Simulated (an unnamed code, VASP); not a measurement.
**PtSO: VASP beside the unnamed code**

POSCAR

```
PtSO
1.0
    3.3419085959      0.0000000000      0.0000000000
   -1.6709542979      2.8941777412      0.0000000000
    0.0000000000      0.0000000000     29.5033824832
Pt O S
1 1 1
Direct
    0.3333333333      0.6666666667      0.3043150598
    0.6666666667      0.3333333333      0.3459200131
    0.6666666667      0.3333333333      0.2649142330
```

Contents of INCAR.step1:

```
SYSTEM = PtSO
ALGO     = Normal         ! electronic algorithm
DIPOL    = 0.5 0.5 0.305
EDIFF    = 1E-5           ! SCF threshold, eV
ENCUT    = 520            ! plane-wave cutoff, eV
GGA      = PE             ! functional
IDIPOL   = 3            
ISIF     = 2              ! what is computed and relaxed
ISMEAR   = 0              ! smearing method
LASPH    = .TRUE.         ! aspherical terms in the spheres
LCHARG   = .FALSE.        ! write CHGCAR
LDIPOL   = .TRUE.       
LREAL    = .FALSE.        ! projectors in reciprocal space
LWAVE    = .TRUE.         ! write WAVECAR
NBANDS   = 18             ! bands
NELM     = 80             ! most SCF steps
PREC     = Accurate       ! precision mode
SIGMA    = 0.01           ! smearing width, eV
```

File INCAR.step2:

```
SYSTEM = PtSO
AEXX     = 0.25           ! exact-exchange fraction
ALGO     = Normal         ! electronic algorithm
DIPOL    = 0.5 0.5 0.305
EDIFF    = 1E-6           ! SCF threshold, eV
ENCUT    = 520            ! plane-wave cutoff, eV
IDIPOL   = 3            
ISIF     = 2              ! what is computed and relaxed
ISMEAR   = 0              ! smearing method
ISTART   = 1            
LASPH    = .TRUE.         ! aspherical terms in the spheres
LCHARG   = .FALSE.        ! write CHGCAR
LDIPOL   = .TRUE.       
LHFCALC  = .TRUE.         ! exact exchange
LMIXTAU  = .TRUE.       
LREAL    = .FALSE.        ! projectors in reciprocal space
LWAVE    = .FALSE.        ! write WAVECAR
METAGGA  = R2SCAN         ! meta-GGA
NBANDS   = 18             ! bands
NELM     = 80             ! most SCF steps
PREC     = Accurate       ! precision mode
PRECFOCK = Normal       
SIGMA    = 0.01           ! smearing width, eV
```

File KPOINTS:

```
k-points
0
G
  6 6 1
  0 0 0
```

Input for the unnamed code:

```yaml
crystal:
  lattice:
    - [3.3419085959, 0.0, 0.0]
    - [-1.6709542979, 2.8941777412, 0.0]
    - [0.0, 0.0, 29.5033824832]
  atoms:
    - { symbol: Pt, position: [0.3333333333, 0.6666666667, 0.3043150598] }
    - { symbol: O, position: [0.6666666667, 0.3333333333, 0.3459200131] }
    - { symbol: S, position: [0.6666666667, 0.3333333333, 0.264914233] }
  periodic: [true, true, false]
kpoints:
  mp_grid: { grid: [6, 6, 1] }
  band_path:
    path:
      - [0.0, 0.0, 0.0]
      - [0.5, 0.0, 0.0]
      - [0.3333333333, 0.3333333333, 0.0]
      - [-0.078125, 0.15625, 0.0]
      - [0.161458, 0.161458, 0.0]
      - [0.2, 0.0, 0.0]
    npoints: 1
hamiltonian:
  xc: r2scan0
scf:
  occupations: { method: fixed }
  n_extra_bands: 4
output:
  forces: true
  stress: true
  eigenvalues: true
  write_density: true
  write_potential: true
  elf: true
  volumetric_format: npy
```

Alike in both runs: task single point; functional r2SCAN0; k mesh 6 × 6 × 1; no spin polarisation.

|  | VASP | unnamed code |
| --- | --- | --- |
| version | VASP 6.6.1 | unnamed code |
| potentials or method | VASP PAW PBE potentials, release 64 (Pt, O, S) | plane waves, PAW |
| plane-wave cutoff (eV) | 520 | 500 |
| occupations | gaussian, width 0.01 eV | fixed |
| valence electrons in the cell | 22 | 30 |

|  | VASP | unnamed code | unnamed code less VASP |
| --- | --- | --- | --- |
| gap on the k mesh at the Fermi level (eV) | 2.24 | 2.24 | +0.003 |
| rms of the force components (eV/Å) | 0.247 | 0.257 | +0.0101 |

VASP's potentials were made for PBE, not for r2SCAN0. Atom by atom the forces differ by 0.029 eV/Å (rms over components). VASP's potentials hold 22 valence electrons a cell and the unnamed code's 30, so a difference there can come from the potentials and not from the codes. The unnamed code's warnings: stress exchange threshold loose, stress scf threshold loose, xc potential rough in thin density.

Neither program's run includes spin-orbit coupling.

Cost of the runs:

- unnamed code: 67 s of wall time on 1 NVIDIA H100 GPU, with 2 threads of an AMD EPYC 7R13 (Zen 3).

Each run was timed once on a host shared with other jobs, which can slow it. A run may also have computed things that aren't shown. The unnamed code was a development build. These times show the scale of the cost.
